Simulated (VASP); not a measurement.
# Hf5S3 (P-6m2) in VASP: notebook

Runs on Hf5S3. Level: PBE. Tasks: single point, relaxation of shape and atoms at fixed volume.

Everything below comes from runs of VASP 6.6.1. Logs are shortened: lines on timing, memory, paths and dates and some standing lists are left out, and cuts for length are marked.

**1. The cell of the first run**

It takes space group P-6m2 (No. 187, hexagonal). The conventional cell has a = 3.360 Å, b = 3.360 Å, c = 15.482 Å, α = 90.00°, β = 90.00°, γ = 120.00°. Within 3.6 Å of Hf (site symmetry 3m) lie 3 S at 2.65 Å and 10 Hf at 3.11 to 3.54 Å. Hf (site symmetry -6m2) has 6 S at 2.60 Å and 6 Hf at 3.36 Å within 3.4 Å. Within 3.6 Å of Hf (site symmetry 3m) lie 3 S at 2.63 Å and 10 Hf at 3.11 to 3.55 Å. Within 3.5 Å of S (site symmetry 3m) lie 6 Hf at 2.60 to 2.65 Å and 7 S at 3.36 to 3.47 Å. Within 3.5 Å of S (site symmetry -6m2) lie 6 Hf at 2.63 Å and 6 S at 3.36 Å.

**2. Single point, PBE**

Input file INCAR:

```
SYSTEM = Hf5S3
PREC = Accurate ; ENCUT = 500
EDIFF = 1E-6 ; ISMEAR = 0
SIGMA = 0.1 ; LREAL = .FALSE.
LASPH = .TRUE. ; NELM = 120
ALGO = Normal ; ISIF = 2
LWAVE = .FALSE. ; LCHARG = .TRUE.
GGA = PE ; LELF = .TRUE.
LVHAR = .TRUE. ; NBANDS = 44
GGA_COMPAT = .FALSE.
```

Input file KPOINTS:

```
regular mesh
0
G
  6 6 1
  0 0 0
```

Input file POSCAR:

```
Hf5S3
1.0
    3.3595467259      0.0000000000      0.0000000000
   -1.6797733630      2.9094528099      0.0000000000
    0.0000000000      0.0000000000     15.4818750701
Hf S
5 3
Direct
    0.0000000000      0.0000000000      0.2285170098
    0.0000000000      0.0000000000      0.7714829902
    0.0000000000      0.0000000000      0.0000000000
    0.3333333333      0.6666666667      0.3854502262
    0.3333333333      0.6666666667      0.6145497738
    0.3333333333      0.6666666667      0.1119555989
    0.3333333333      0.6666666667      0.8880444011
    0.6666666667      0.3333333333      0.5000000000
```

Potentials or basis: VASP PAW PBE potentials, release 64 (Hf_pv, S).

Run with:

```
> cat potpaw_PBE.64/Hf_pv/POTCAR potpaw_PBE.64/S/POTCAR > POTCAR
> mpirun -np 1 vasp_std > vasp.out
```

OUTCAR:

```text
SYSTEM = Hf5S3
   PREC = Accurate
   ENCUT = 500
   EDIFF = 1E-6
   ISMEAR = 0
   LREAL = .FALSE.
   LASPH = .TRUE.
   NELM = 120
   ISIF = 2
   GGA = PE

 ion  position               nearest neighbor table
   1  0.000  0.000  0.229-   6 2.65   6 2.65   6 2.65   4 3.11   4 3.11   4 3.11   3 3.54
   2  0.000  0.000  0.771-   7 2.65   7 2.65   7 2.65   5 3.11   5 3.11   5 3.11   3 3.54
   3  0.000  0.000  0.000-   6 2.60   7 2.60   6 2.60   7 2.60   6 2.60   7 2.60   1 3.54   2 3.54

   4  0.333  0.667  0.385-   8 2.63   8 2.63   8 2.63   1 3.11   1 3.11   1 3.11   5 3.55
   5  0.333  0.667  0.615-   8 2.63   8 2.63   8 2.63   2 3.11   2 3.11   2 3.11   4 3.55
   6  0.333  0.667  0.112-   3 2.60   3 2.60   3 2.60   1 2.65   1 2.65   1 2.65
   7  0.333  0.667  0.888-   3 2.60   3 2.60   3 2.60   2 2.65   2 2.65   2 2.65
   8  0.667  0.333  0.500-   4 2.63   5 2.63   4 2.63   5 2.63   4 2.63   5 2.63

  LATTYP: Found a hexagonal cell.
 ALAT       =     3.3595467259
 C/A-ratio  =     4.6083225903

  Lattice vectors:

 A1 = (   3.3595467259,   0.0000000000,   0.0000000000)
 A2 = (  -1.6797733630,   2.9094528099,   0.0000000000)
 A3 = (   0.0000000000,   0.0000000000,  15.4818750701)

Analysis of symmetry for initial positions (statically):
=====================================================================
 Subroutine PRICEL returns:
 Original cell was already a primitive cell.

 Routine SETGRP: Setting up the symmetry group for a
 hexagonal supercell.

 Subroutine GETGRP returns: Found 12 space group operations
 (whereof 12 operations were pure point group operations)
 out of a pool of 24 trial point group operations.

The static configuration has the point symmetry D_3h.

Analysis of symmetry for dynamics (positions and initial velocities):
=====================================================================
 Subroutine PRICEL returns:
 Original cell was already a primitive cell.

 Routine SETGRP: Setting up the symmetry group for a
 hexagonal supercell.

 Subroutine GETGRP returns: Found 12 space group operations
 (whereof 12 operations were pure point group operations)
 out of a pool of 24 trial point group operations.

The dynamic configuration has the point symmetry D_3h.

 Subroutine INISYM returns: Found 12 space group operations
 (whereof 12 operations are pure point group operations),
 and found     1 'primitive' translations

----------------------------------------------------------------------------------------

                                     Primitive cell

  volume of cell :     151.3267

  direct lattice vectors                    reciprocal lattice vectors
     3.359546726  0.000000000  0.000000000     0.297659203  0.171853621  0.000000000
    -1.679773363  2.909452810  0.000000000     0.000000000  0.343707242  0.000000000
     0.000000000  0.000000000 15.481875070     0.000000000  0.000000000  0.064591659

  length of vectors
     3.359546726  3.359546726 15.481875070     0.343707242  0.343707242  0.064591659

  position of ions in fractional coordinates (direct lattice)
     0.000000000  0.000000000  0.228517010
     0.000000000  0.000000000  0.771482990
     0.000000000  0.000000000  0.000000000
     0.333333333  0.666666667  0.385450226
     0.333333333  0.666666667  0.614549774
     0.333333333  0.666666667  0.111955599
     0.333333333  0.666666667  0.888044401
     0.666666667  0.333333333  0.500000000

  ion indices of the primitive-cell ions
   primitive index   ion index
                 1           1
                 2           2
                 3           3
                 4           4
                 5           5
                 6           6
                 7           7
                 8           8

----------------------------------------------------------------------------------------

 KPOINTS: regular mesh

Automatic generation of k-mesh.
 Grid dimensions read from file:
 generate k-points for:    6    6    1

 Generating k-lattice:

  Cartesian coordinates                     Fractional coordinates (reciprocal lattice)
     0.049609867  0.028642270  0.000000000     0.166666667  0.000000000  0.000000000
     0.000000000  0.057284540  0.000000000     0.000000000  0.166666667  0.000000000
     0.000000000  0.000000000  0.064591659     0.000000000  0.000000000  1.000000000

  Length of vectors
     0.057284540  0.057284540  0.064591659

  Shift w.r.t. Gamma in fractional coordinates (k-lattice)
     0.000000000  0.000000000  0.000000000

 Subroutine IBZKPT returns following result:
 ===========================================

 Found      7 irreducible k-points:

 Following reciprocal coordinates:
            Coordinates               Weight
  0.000000  0.000000  0.000000      1.000000
  0.166667 -0.000000  0.000000      6.000000
  0.333333  0.000000  0.000000      6.000000
  0.500000  0.000000  0.000000      3.000000
  0.166667  0.166667  0.000000      6.000000
  0.333333  0.166667  0.000000     12.000000
  0.333333  0.333333  0.000000      2.000000
   k-points           NKPTS =      7   k-points in BZ     NKDIM =      7   number of bands    NBANDS=     44
   number of dos      NEDOS =    301   number of ions     NIONS =      8
   total plane-waves  NPLWV =  94080
   dimension x,y,z NGX =    28 NGY =   28 NGZ =  120
   dimension x,y,z NGXF=    56 NGYF=   56 NGZF=  240
   ions per type =               5   3
   NGX,Y,Z   is equivalent  to a cutoff of  13.86, 13.86, 12.89 a.u.
   NGXF,Y,Z  is equivalent  to a cutoff of  27.71, 27.71, 25.77 a.u.
 SYSTEM =  Hf5S3
   PREC   = accura    normal or accurate (medium, high low for compatibility)
   ISTART =      0    job   : 0-new  1-cont  2-samecut
   ICHARG =      2    charge: 1-file 2-atom 10-const
   ISPIN  =      1    spin polarized calculation?
   LNONCOLLINEAR =      F non collinear calculations
   LSORBIT =      F    spin-orbit coupling
   LASPH  =      T    aspherical Exc in radial PAW
   ENCUT  =  500.0 eV  36.75 Ry    6.06 a.u.   6.13  6.13 28.23*2*pi/ulx,y,z
   NELM   =    120;   NELMIN=  2; NELMDL= -5     # of ELM steps
   EDIFF  = 0.1E-05   stopping-criterion for ELM
   LREAL  =      F    real-space projection
   EDIFFG = 0.1E-04   stopping-criterion for IOM
   NSW    =      0    number of steps for IOM
   IBRION =     -1    ionic relax: 0-MD 1-quasi-New 2-CG
   NFREE  =      0    steps in history (QN), initial steepest desc. (CG)
   ISIF   =      2    stress and relaxation
   ISYM   =      2    0-nonsym 1-usesym 2-fastsym
   POTIM  = 0.5000    time-step for ionic-motion
   TEBEG  =    0.0;   TEEND  =   0.0 temperature during run
   PSTRESS=    0.0 pullay stress
   NELECT =      68.0000    total number of electrons
   NUPDOWN=      -1.0000    fix difference up-down
   EMIN   =  10.00;   EMAX   =-10.00  energy-range for DOS
   EFERMI =   0.00;   METHOD = LEGACY
   ISMEAR =     0;   SIGMA  =   0.10  broadening in eV -4-tet -1-fermi 0-gaus
   EFERMI_NEDOS =   21; number of points for ismear=-14 and -15
   IALGO  =     38    algorithm
   IMIX   =      4    mixing-type and parameters
     AMIX     =   0.40;   BMIX     =  1.00
     AMIX_MAG =   1.60;   BMIX_MAG =  1.00
  volume/ion in A,a.u.               =      18.92       127.65
  Fermi-wavevector in a.u.,A,eV,Ry     =   1.253928  2.369580 21.392924  1.572336
  Thomas-Fermi vector in A             =   2.387757
   LORBIT       =      0    0 simple, 1 ext, 2 COOP (PROOUT), +10 PAW based schemes
   GGA     = PE    functional components
   LHFCALC =     F    Hartree Fock is set to
   AEXX    =    0.0000 exact exchange contribution
   IVDW    =     0    specifies the selected vdW correction
   LEPSILON=     F    determine dielectric tensor
   LRPA    =     F    only Hartree local field effects (RPA)
 non-spin polarized calculation
 Gauss-broadening in eV      SIGMA  =   0.10
  energy-cutoff  :      500.00
  volume of cell :      151.33
 maximum number of plane-waves:      3870
 NGX is ok and might be reduce to    28

 number of electron      67.9999998 magnetization

 Free energy of the ion-electron system (eV)
  ---------------------------------------------------
  ext. energy  EPLUGINS =         0.00000000
  ---------------------------------------------------
  free energy    TOTEN  =       -70.94545169 eV

  energy without entropy =      -70.91357485  energy(sigma->0) =      -70.92951327

 E-fermi :   6.6326     XC(G=0): -11.3911

 val. band max:        6.6284915162   @ k =   0.1667  -0.0000   0.0000
 cond. band min:       6.6395586428   @ k =   0.3333   0.3333   0.0000
 fundamental gap:      0.0110671266
 Fermi energy:         6.6326160265

 k-point     1 :       0.0000    0.0000    0.0000
  band No.  band energies     occupation
      1     -24.6467      2.00000
      2     -24.6436      2.00000
      3     -24.5426      2.00000
      4     -24.2018      2.00000
      5     -24.1976      2.00000
      6     -24.1976      2.00000
[... 36 lines left out ...]
     43       8.3332      0.00000
     44       8.3332      0.00000

 k-point     2 :       0.1667   -0.0000    0.0000
  band No.  band energies     occupation
      1     -24.6174      2.00000
      2     -24.6149      2.00000
      3     -24.5208      2.00000
      4     -24.3330      2.00000
      5     -24.3088      2.00000
      6     -24.2852      2.00000
[... 36 lines left out ...]
     43       8.8797      0.00000
     44       9.0439      0.00000

 k-point     3 :       0.3333    0.0000    0.0000
  band No.  band energies     occupation
      1     -24.5728      2.00000
      2     -24.5676      2.00000
      3     -24.5172      2.00000
      4     -24.5042      2.00000
      5     -24.4809      2.00000
      6     -24.4805      2.00000
[... 36 lines left out ...]
     43       9.4901      0.00000
     44       9.8409      0.00000

 k-point     4 :       0.5000    0.0000    0.0000
  band No.  band energies     occupation
      1     -24.6075      2.00000
      2     -24.5968      2.00000
      3     -24.5821      2.00000
      4     -24.5629      2.00000
      5     -24.5350      2.00000
      6     -24.5140      2.00000
[... 36 lines left out ...]
     43      10.3792      0.00000
     44      11.0272      0.00000

 k-point     5 :       0.1667    0.1667    0.0000
  band No.  band energies     occupation
      1     -24.5805      2.00000
      2     -24.5724      2.00000
      3     -24.4970      2.00000
      4     -24.4517      2.00000
      5     -24.4217      2.00000
      6     -24.4147      2.00000
[... 36 lines left out ...]
     43       9.1870      0.00000
     44       9.9539      0.00000

 k-point     6 :       0.3333    0.1667    0.0000
  band No.  band energies     occupation
      1     -24.5632      2.00000
      2     -24.5626      2.00000
      3     -24.5475      2.00000
      4     -24.5250      2.00000
      5     -24.5162      2.00000
      6     -24.4929      2.00000
[... 36 lines left out ...]
     43      10.2475      0.00000
     44      10.2880      0.00000

 k-point     7 :       0.3333    0.3333    0.0000
  band No.  band energies     occupation
      1     -24.5368      2.00000
      2     -24.5272      2.00000
      3     -24.5030      2.00000
      4     -24.4853      2.00000
      5     -24.4776      2.00000
      6     -24.4743      2.00000
[... 36 lines left out ...]
     43       9.8845      0.00000
     44       9.9979      0.00000

------------------------ aborting loop because EDIFF is reached ----------------------------------------

  FORCE on cell =-STRESS in cart. coord.  units (eV):
  Direction    XX          YY          ZZ          XY          YZ          ZX
  --------------------------------------------------------------------------------------
  -------------------------------------------------------------------------------------
  Total       -0.9662254     -0.9662254     -0.1409751      0.0000000      0.0000000     -0.0000000
  in kB      -10.2299491    -10.2299491     -1.4925796      0.0000000      0.0000000     -0.0000000
  external PRESSURE =      -7.3174926 kB  Pullay stress =       0.0000000 kB

 VOLUME and BASIS-vectors are now :
 -----------------------------------------------------------------------------
  energy-cutoff  :      500.00
  volume of cell :      151.33
      direct lattice vectors                 reciprocal lattice vectors
     3.359546726  0.000000000  0.000000000     0.297659203  0.171853621  0.000000000
    -1.679773363  2.909452810  0.000000000     0.000000000  0.343707242  0.000000000
     0.000000000  0.000000000 15.481875070     0.000000000  0.000000000  0.064591659

 POSITION                                       TOTAL-FORCE (eV/Angst)
 -----------------------------------------------------------------------------------
      0.00000      0.00000      3.53787         0.000000     -0.000000      0.005391
      0.00000      0.00000     11.94400        -0.000000     -0.000000     -0.005391
      0.00000      0.00000      0.00000         0.000000     -0.000000      0.000000
     -0.00000      1.93964      5.96749         0.000000      0.000000      0.132039
     -0.00000      1.93964      9.51438         0.000000     -0.000000     -0.132039
     -0.00000      1.93964      1.73328         0.000000     -0.000000     -0.011145
     -0.00000      1.93964     13.74859         0.000000     -0.000000      0.011145
      1.67977      0.96982      7.74094        -0.000000     -0.000000      0.000000
 -----------------------------------------------------------------------------------
    total drift:                                0.000000     -0.000000     -0.000000

  FREE ENERGIE OF THE ION-ELECTRON SYSTEM (eV)
  ---------------------------------------------------
  free  energy   TOTEN  =       -70.9454516901 eV

  energy  without entropy=      -70.9135748521  energy(sigma->0) =      -70.92951327
```

Run time: 2.8 min. Hardware: 1 thread of Intel Xeon 8259CL, shared host; peak memory 0.3 GiB.

What came out:

```
Free energy            : -70.9455 eV
Pressure               : -0.7 GPa
Largest force          : 0.132 eV/Å
Band gap on the k mesh : zero (bands 34 and 35 overlap by 0.65 eV)
```

Forces on the atoms (eV/Å):
```
Hf   0.000  0.000  0.005
Hf   0.000  0.000 -0.005
Hf   0.000  0.000  0.000
Hf   0.000  0.000  0.132
Hf   0.000  0.000 -0.132
S    0.000  0.000 -0.011
S    0.000  0.000  0.011
S    0.000  0.000  0.000
```

Caveat: the k points lie up to 0.41 Å⁻¹ apart, too coarse for converged energies and pressures of a metal; spin-orbit coupling is left out, which moves the levels of the heavy elements.

**3. Single point, PBE**

Input file INCAR:

```
PREC = Accurate
ENCUT = 500
EDIFF = 1E-6
ISMEAR = 0
SIGMA = 0.1
LREAL = False
LASPH = True
NELM = 120
ALGO = Normal
ISIF = 2
LWAVE = False
LCHARG = False
GGA = PE
NBANDS = 44
GGA_COMPAT = False
```

Input file KPOINTS:

```
Automatic mesh
0
Gamma
  6 6 1
```

Input file POSCAR:

```
Hf5S3
1.0
    3.3551610090      0.0000000000      0.0000000000
   -1.6775805045      2.9056546676      0.0000000000
    0.0000000000      0.0000000000     15.5111313274
Hf S
5 3
Direct
    1.0000000000      1.0000000000      0.2291139534
    1.0000000000      1.0000000000      0.7708860466
    1.0000000000      1.0000000000      0.0000000000
    0.3333333333      0.6666666667      0.3859018152
    0.3333333333      0.6666666667      0.6140981848
    0.3333333333      0.6666666667      0.1122541286
    0.3333333333      0.6666666667      0.8877458714
    0.6666666667      0.3333333333      0.5000000000
```

Potentials or basis: VASP PAW PBE potentials, release 64 (Hf_pv, S).

Run with:

```
> cat potpaw_PBE.64/Hf_pv/POTCAR potpaw_PBE.64/S/POTCAR > POTCAR
> mpirun -np 1 vasp_std > vasp.out
```

Wall time 2 min (1 thread of Intel Xeon 8259CL, shared host); peak memory 0.25 GiB.

The run converged. Its results:

| Item | Value |
| --- | --- |
| Free energy | -70.9481 eV |
| Pressure | -0.7 GPa |
| Largest force | 0.086 eV/Å |
| Band gap on the k mesh | zero (bands 34 and 35 overlap by 0.66 eV) |

Forces on the atoms (eV/Å):
```
Hf   0.000  0.000 -0.049
Hf   0.000  0.000  0.049
Hf   0.000  0.000  0.000
Hf   0.000  0.000  0.086
Hf   0.000  0.000 -0.086
S    0.000  0.000 -0.014
S    0.000  0.000  0.014
S    0.000  0.000  0.000
```

Stress tensor (GPa, compression positive):
```
-0.80  0.00  0.00
 0.00 -0.80  0.00
 0.00  0.00 -0.44
```

Levels at points of the mesh, in eV from the Fermi level:
| k point | band 32 | band 33 | band 34 | band 35 | band 36 | band 37 |
| --- | --- | --- | --- | --- | --- | --- |
| (0.00, 0.00, 0.00) | -0.50 | 0.49 | 0.49 | 0.54 | 0.54 | 0.79 |
| (0.50, 0.00, 0.00) | -1.52 | -1.22 | -1.15 | 0.18 | 0.77 | 1.07 |

Caveat: the k points lie up to 0.41 Å⁻¹ apart, too coarse for converged energies and pressures of a metal; spin-orbit coupling is left out, which moves the levels of the heavy elements.

(Part 1 of 2 ends here.)

The gap in the log of VASP goes by the Fermi energy; the results here count the filled bands.